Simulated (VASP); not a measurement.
# Bi (I4/mmm) in VASP: a series of runs

Runs on Bi. Level: PBEsol+D3(BJ). Tasks: single point.

All numbers are computed with VASP 6.6.1; they aren't measurements. Logs are shortened: lines on timing, memory, paths and dates and some standing lists are left out, and cuts for length are marked.

### 1 The cell of the first run

The structure is tetragonal, space group I4/mmm (No. 139). The conventional cell has a = 3.485 Å, b = 3.485 Å, c = 5.064 Å, α = 90.00°, β = 90.00°, γ = 90.00°. Within 4.6 Å of Bi (site symmetry 4/mmm) lie 12 Bi at 3.49 to 3.53 Å.

### 2 Single point, PBEsol+D3(BJ) (30.76 Å³/atom)

Contents of INCAR:

```
PREC     = Accurate       # precision mode
ENCUT    = 520            # plane-wave cutoff, eV
EDIFF    = 1E-6           # SCF threshold, eV
ISMEAR   = 0              # smearing method
SIGMA    = 0.15           # smearing width, eV
LREAL    = False          # projectors in reciprocal space
LASPH    = True           # aspherical terms in the spheres
NELM     = 60             # most SCF steps
ALGO     = Fast           # electronic algorithm
ISIF     = 2              # what is computed and relaxed
LWAVE    = False          # write WAVECAR
LCHARG   = True           # write CHGCAR
GGA      = PS             # functional
IVDW     = 12             # dispersion correction
LELF     = True           # ELF
LVHAR    = True         
NBANDS   = 14             # bands
```

Contents of KPOINTS:

```
regular mesh
0
Gamma
  18 18 18
```

Contents of POSCAR:

```
Bi
1.0
   -1.7427281810      1.7427281810      2.5321840470
    1.7427281810     -1.7427281810      2.5321840470
    1.7427281810      1.7427281810     -2.5321840470
Bi
1
Direct
    0.0000000000      0.0000000000      0.0000000000
```

Potentials or basis: VASP PAW PBE potentials, release 64 (Bi_d).

Started as:

```
> cat potpaw_PBE.64/Bi_d/POTCAR > POTCAR
> mpirun -np 1 vasp_std > vasp.out
```

OUTCAR:

```text
PREC = Accurate
   ENCUT = 520
   EDIFF = 1E-6
   ISMEAR = 0
   LREAL = False
   LASPH = True
   NELM = 60
   ISIF = 2
   GGA = PS
   IVDW = 12
 IVDW          = 12

 ion  position               nearest neighbor table
   1  0.000  0.000  0.000-

  LATTYP: Found a body centered tetragonal cell.
 ALAT       =     3.4854563620
 C/A-ratio  =     1.4530000000

  Lattice vectors:

 A1 = (  -1.7427281810,   1.7427281810,   2.5321840470)
 A2 = (   1.7427281810,  -1.7427281810,   2.5321840470)
 A3 = (   1.7427281810,   1.7427281810,  -2.5321840470)

Analysis of symmetry for initial positions (statically):
=====================================================================
 Subroutine PRICEL returns:
 Original cell was already a primitive cell.

 Routine SETGRP: Setting up the symmetry group for a
 body centered tetragonal supercell.

 Subroutine GETGRP returns: Found 16 space group operations
 (whereof 16 operations were pure point group operations)
 out of a pool of 16 trial point group operations.

The static configuration has the point symmetry D_4h.

Analysis of symmetry for dynamics (positions and initial velocities):
=====================================================================
 Subroutine PRICEL returns:
 Original cell was already a primitive cell.

 Routine SETGRP: Setting up the symmetry group for a
 body centered tetragonal supercell.

 Subroutine GETGRP returns: Found 16 space group operations
 (whereof 16 operations were pure point group operations)
 out of a pool of 16 trial point group operations.

The dynamic configuration has the point symmetry D_4h.

 Subroutine INISYM returns: Found 16 space group operations
 (whereof 16 operations are pure point group operations),
 and found     1 'primitive' translations

----------------------------------------------------------------------------------------

                                     Primitive cell

  volume of cell :      30.7620

  direct lattice vectors                    reciprocal lattice vectors
    -1.742728181  1.742728181  2.532184047     0.000000000  0.286906475  0.197458001
     1.742728181 -1.742728181  2.532184047     0.286906475  0.000000000  0.197458001
     1.742728181  1.742728181 -2.532184047     0.286906475  0.286906475  0.000000000

  length of vectors
     3.533575961  3.533575961  3.533575961     0.348288656  0.348288656  0.405747029

  position of ions in fractional coordinates (direct lattice)
     0.000000000  0.000000000  0.000000000

  ion indices of the primitive-cell ions
   primitive index   ion index
                 1           1

----------------------------------------------------------------------------------------

 KPOINTS: regular mesh

Automatic generation of k-mesh.
 Grid dimensions read from file:
 generate k-points for:   18   18   18

 Generating k-lattice:

  Cartesian coordinates                     Fractional coordinates (reciprocal lattice)
     0.000000000  0.015939249  0.010969889     0.055555556  0.000000000  0.000000000
     0.015939249  0.000000000  0.010969889     0.000000000  0.055555556  0.000000000
     0.015939249  0.015939249  0.000000000     0.000000000  0.000000000  0.055555556

  Length of vectors
     0.019349370  0.019349370  0.022541502

  Shift w.r.t. Gamma in fractional coordinates (k-lattice)
     0.000000000  0.000000000  0.000000000

 Subroutine IBZKPT returns following result:
 ===========================================

 Found    480 irreducible k-points:

 Following reciprocal coordinates:
            Coordinates               Weight
  0.000000  0.000000  0.000000      1.000000
  0.055556 -0.000000  0.000000      8.000000
  0.111111 -0.000000  0.000000      8.000000
  0.166667 -0.000000  0.000000      8.000000
  0.222222 -0.000000  0.000000      8.000000
  0.277778 -0.000000  0.000000      8.000000
[... 16 lines left out ...]
 -0.277778  0.055556 -0.000000     16.000000
 -0.222222  0.055556  0.000000     16.000000
 [... further k-points ...]
   k-points           NKPTS =    480   k-points in BZ     NKDIM =    480   number of bands    NBANDS=     14
   number of dos      NEDOS =    301   number of ions     NIONS =      1
   total plane-waves  NPLWV =  21952
   dimension x,y,z NGX =    28 NGY =   28 NGZ =   28
   dimension x,y,z NGXF=    56 NGYF=   56 NGZF=   56
   ions per type =               1
   NGX,Y,Z   is equivalent  to a cutoff of  13.17, 13.17, 13.17 a.u.
   NGXF,Y,Z  is equivalent  to a cutoff of  26.35, 26.35, 26.35 a.u.
 SYSTEM =  unknown system
   PREC   = accura    normal or accurate (medium, high low for compatibility)
   ISTART =      0    job   : 0-new  1-cont  2-samecut
   ICHARG =      2    charge: 1-file 2-atom 10-const
   ISPIN  =      1    spin polarized calculation?
   LNONCOLLINEAR =      F non collinear calculations
   LSORBIT =      F    spin-orbit coupling
   LASPH  =      T    aspherical Exc in radial PAW
   ENCUT  =  520.0 eV  38.22 Ry    6.18 a.u.   6.57  6.57  6.57*2*pi/ulx,y,z
   NELM   =     60;   NELMIN=  2; NELMDL= -5     # of ELM steps
   EDIFF  = 0.1E-05   stopping-criterion for ELM
   LREAL  =      F    real-space projection
   EDIFFG = 0.1E-04   stopping-criterion for IOM
   NSW    =      0    number of steps for IOM
   IBRION =     -1    ionic relax: 0-MD 1-quasi-New 2-CG
   NFREE  =      0    steps in history (QN), initial steepest desc. (CG)
   ISIF   =      2    stress and relaxation
   ISYM   =      2    0-nonsym 1-usesym 2-fastsym
   POTIM  = 0.5000    time-step for ionic-motion
   TEBEG  =    0.0;   TEEND  =   0.0 temperature during run
   PSTRESS=    0.0 pullay stress
   NELECT =      15.0000    total number of electrons
   NUPDOWN=      -1.0000    fix difference up-down
   EMIN   =  10.00;   EMAX   =-10.00  energy-range for DOS
   EFERMI =   0.00;   METHOD = LEGACY
   ISMEAR =     0;   SIGMA  =   0.15  broadening in eV -4-tet -1-fermi 0-gaus
   EFERMI_NEDOS =   21; number of points for ismear=-14 and -15
   IALGO  =     68    algorithm
   IMIX   =      4    mixing-type and parameters
     AMIX     =   0.40;   BMIX     =  1.00
     AMIX_MAG =   1.60;   BMIX_MAG =  1.00
  volume/ion in A,a.u.               =      30.76       207.59
  Fermi-wavevector in a.u.,A,eV,Ry     =   1.288547  2.435001 22.590493  1.660354
  Thomas-Fermi vector in A             =   2.420494
   LORBIT       =      0    0 simple, 1 ext, 2 COOP (PROOUT), +10 PAW based schemes
   GGA     = PS    functional components
   LHFCALC =     F    Hartree Fock is set to
   AEXX    =    0.0000 exact exchange contribution
   IVDW    =    12    specifies the selected vdW correction
   LEPSILON=     F    determine dielectric tensor
   LRPA    =     F    only Hartree local field effects (RPA)
 non-spin polarized calculation
 RMM-DIIS sequential band-by-band and
 Gauss-broadening in eV      SIGMA  =   0.15
  energy-cutoff  :      520.00
  volume of cell :       30.76
 maximum number of plane-waves:       869
   NGX = 13   NGY = 13   NGZ = 13

 number of electron      15.0000003 magnetization

 Free energy of the ion-electron system (eV)
  ---------------------------------------------------
  ext. energy  EPLUGINS =         0.00000000
  ---------------------------------------------------
  free energy    TOTEN  =        -4.16467013 eV

  energy without entropy =       -4.15575003  energy(sigma->0) =       -4.16021008

 E-fermi :   8.0012     XC(G=0): -10.4973

 val. band max:        7.9965236423   @ k =  -0.1667   0.2222   0.0556
 cond. band min:       8.0216488040   @ k =  -0.4444   0.4444   0.3333
 fundamental gap:      0.0251251617
 Fermi energy:         8.0011724587

 k-point     1 :       0.0000    0.0000    0.0000
  band No.  band energies     occupation
      1     -15.0591      2.00000
      2     -15.0436      2.00000
      3     -15.0436      2.00000
      4     -14.9860      2.00000
      5     -14.9634      2.00000
      6      -5.7259      2.00000
      7      12.9896      0.00000
      8      12.9896      0.00000
      9      12.9954      0.00000
     10      16.9259      0.00000
     11      17.0454      0.00000
     12      18.7788      0.00000
     13      18.8833      0.00000
     14      18.8833      0.00000

 k-point     2 :       0.0556   -0.0000    0.0000
  band No.  band energies     occupation
      1     -15.0569      2.00000
      2     -15.0426      2.00000
      3     -15.0411      2.00000
      4     -14.9858      2.00000
      5     -14.9636      2.00000
      6      -5.6718      2.00000
      7      12.2948      0.00000
      8      12.9177      0.00000
      9      12.9326      0.00000
     10      16.7276      0.00000
     11      17.3846      0.00000
     12      18.9306      0.00000
     13      18.9980      0.00000
     14      19.5934      0.00000

 k-point     3 :       0.1111   -0.0000    0.0000
  band No.  band energies     occupation
      1     -15.0521      2.00000
      2     -15.0397      2.00000
      3     -15.0346      2.00000
      4     -14.9842      2.00000
      5     -14.9638      2.00000
      6      -5.5103      2.00000
      7      10.8472      0.00000
      8      12.7118      0.00000
      9      12.7771      0.00000
     10      16.2633      0.00000
     11      18.2599      0.00000
     12      19.2096      0.00000
     13      19.3069      0.00000
     14      20.0200      0.00000
[... 324 lines left out ...]
 k-point    23 :      -0.2778    0.0556   -0.0000
  band No.  band energies     occupation
      1     -15.0454      2.00000
      2     -15.0323      2.00000
      3     -15.0194      2.00000
      4     -14.9584      2.00000
      5     -14.9414      2.00000
      6      -4.5346      2.00000
      7       6.6314      2.00000
      8      11.4501      0.00000
      9      12.0086      0.00000
     10      15.8170      0.00000
     11      17.7003      0.00000
     12      18.9655      0.00000
     13      19.6432      0.00000
     14      19.8278      0.00000

 k-point    24 :      -0.2222    0.0556    0.0000
  band No.  band energies     occupation
      1     -15.0469      2.00000
      2     -15.0318      2.00000
      3     -15.0201      2.00000
      4     -14.9718      2.00000
      5     -14.9564      2.00000
      6      -4.9588      2.00000
      7       8.1486      0.16449
      8      11.7343      0.00000
      9      12.2933      0.00000
     10      15.9770      0.00000
     11      18.3014      0.00000
     12      18.9897      0.00000
     13      19.4429      0.00000
     14      20.2250      0.00000

 [... further k-points ...]

------------------------ aborting loop because EDIFF is reached ----------------------------------------

 Edisp (eV)   -0.53023

 E8    (eV) :    -0.3793

  FORCE on cell =-STRESS in cart. coord.  units (eV):
  Direction    XX          YY          ZZ          XY          YZ          ZX
  --------------------------------------------------------------------------------------
  -------------------------------------------------------------------------------------
  Total      -0.80586    -0.80586    -0.75001     0.00000    -0.00000     0.00000
  in kB     -41.97157   -41.97157   -39.06292     0.00000    -0.00000     0.00000
  external pressure =      -41.00 kB  Pullay stress =        0.00 kB

 VOLUME and BASIS-vectors are now :
 -----------------------------------------------------------------------------
  energy-cutoff  :      520.00
  volume of cell :       30.76
      direct lattice vectors                 reciprocal lattice vectors
    -1.742728181  1.742728181  2.532184047     0.000000000  0.286906475  0.197458001
     1.742728181 -1.742728181  2.532184047     0.286906475  0.000000000  0.197458001
     1.742728181  1.742728181 -2.532184047     0.286906475  0.286906475  0.000000000

 POSITION                                       TOTAL-FORCE (eV/Angst)
 -----------------------------------------------------------------------------------
      0.00000      0.00000      0.00000        -0.000000     -0.000000      0.000000
 -----------------------------------------------------------------------------------
    total drift:                                0.000000     -0.000000     -0.000000

  FREE ENERGIE OF THE ION-ELECTRON SYSTEM (eV)
  ---------------------------------------------------
  free  energy   TOTEN  =        -4.6949012046 eV

  energy  without entropy=       -4.6859811087  energy(sigma->0) =       -4.69044116
```

It took 3 min on 1 thread of Intel Xeon Platinum 8375C at 2.90GHz (Ice Lake), shared host; peak memory 0.31 GiB.

What came out:

| Item | Value |
| --- | --- |
| Free energy | -4.6949 eV |
| Pressure | -4.1 GPa |
| Band gap on the k mesh | zero (an odd number of electrons rules out a gap without spin polarisation) |
| Dispersion energy per atom | -0.530 eV |

Caveat: the cell stands under tension; the PAW data sets were made with another functional, which shifts forces and pressure a little; spin-orbit coupling is left out, which moves the levels of the heavy elements.

### 3 Single point, PBEsol+D3(BJ) (31.90 Å³/atom)

This run uses another cell than the first one, of 31.90 Å³/atom.

Contents of INCAR:

```
PREC = Accurate
ENCUT = 520
EDIFF = 1E-7
ISMEAR = 0
SIGMA = 0.15
LREAL = F
LASPH = T
NELM = 80
ALGO = Fast
ISIF = 2
LWAVE = F
LCHARG = F
GGA = PS
IVDW = 12
NBANDS = 14
```

Contents of KPOINTS:

```
Automatic mesh
0
Gamma
  18 18 18
```

Contents of POSCAR:

```
Bi
1.0
   -1.7639769146      1.7639769146      2.5630584569
    1.7639769146     -1.7639769146      2.5630584569
    1.7639769146      1.7639769146     -2.5630584569
Bi
1
Direct
    0.0000000000      0.0000000000      0.0000000000
```

Potentials or basis: VASP PAW PBE potentials, release 64 (Bi_d).

Started as:

```
> cat potpaw_PBE.64/Bi_d/POTCAR > POTCAR
> mpirun -np 1 vasp_std > vasp.out
```

It took 3.4 min on 1 thread of Intel Xeon Platinum 8375C at 2.90GHz (Ice Lake), shared host; peak memory 0.32 GiB.

It converged, with:

- Free energy: -4.6604 eV
- Pressure: -5.7 GPa
- Band gap on the k mesh: zero (an odd number of electrons rules out a gap without spin polarisation)
- Dispersion energy per atom: -0.510 eV

Stress tensor (GPa, compression positive):
```
-5.78  0.00  0.00
 0.00 -5.78  0.00
 0.00  0.00 -5.46
```

Levels at points of the mesh, in eV from the Fermi level:
| k point | band 4 | band 5 | band 6 | band 7 | band 8 | band 9 | band 10 | band 11 |
| --- | --- | --- | --- | --- | --- | --- | --- | --- |
| (0.00, 0.00, 0.00) | -22.97 | -22.95 | -13.47 | 4.75 | 4.75 | 4.75 | 8.50 | 9.07 |
| (0.50, 0.00, 0.00) | -22.89 | -22.89 | -10.74 | -5.18 | 3.03 | 3.43 | 7.14 | 8.59 |
| (0.50, 0.50, 0.00) | -22.88 | -22.86 | -9.62 | -4.33 | 0.14 | 0.32 | 3.91 | 5.12 |
| (0.50, 0.50, 0.50) | -22.87 | -22.87 | -9.85 | -4.51 | 0.53 | 0.53 | 4.16 | 5.37 |

Caveat: the cell stands under tension; the PAW data sets were made with another functional, which shifts forces and pressure a little; spin-orbit coupling is left out, which moves the levels of the heavy elements.

The gap in the log of VASP goes by the Fermi energy; the results here count the filled bands.